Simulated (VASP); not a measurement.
Here is a VASP 6.6.1 calculation.

The input INCAR:

```
PREC = Accurate
ENCUT = 500
EDIFF = 1E-6
ISMEAR = 0
SIGMA = 0.1
LREAL = F
LASPH = T
NELM = 120
ALGO = Normal
ISIF = 2
LWAVE = F
LCHARG = F
GGA = PE
NBANDS = 43
GGA_COMPAT = F
```

The input KPOINTS:

```
regular mesh
0
Gamma
  8 8 8
```

The input POSCAR:

```
GeW4
1.0
    4.7937164082      0.0000000000      0.0000000000
    0.0000000000      4.7937164082      0.0000000000
    0.0000000000      0.0000000000      4.7937164082
Ge W
1 4
Direct
    0.0000000000      0.0000000000      0.0000000000
    0.5000000000      0.5000000000      0.5000000000
    0.0000000000      0.5000000000      0.5000000000
    0.5000000000      0.0000000000      0.5000000000
    0.5000000000      0.5000000000      0.0000000000
```

Potentials or basis: VASP PAW PBE potentials, release 64 (Ge_d, W_sv).

Launch:

```console
$ cat potpaw_PBE.64/Ge_d/POTCAR potpaw_PBE.64/W_sv/POTCAR > POTCAR
$ mpirun -np 1 vasp_std > vasp.out
```

Estimate the band gap on the k mesh.

zero (bands 35 and 36 overlap by 0.63 eV).

Estimate the pressure.

0.8 GPa.

Caveat: spin-orbit coupling is left out, which moves the levels of the heavy elements.

Time and hardware: the PBE single point behind this (5 atoms in its input) needed 2.2 min of wall time on one MPI rank of Intel Xeon 8259CL. The host was shared with other jobs, which can slow a run.
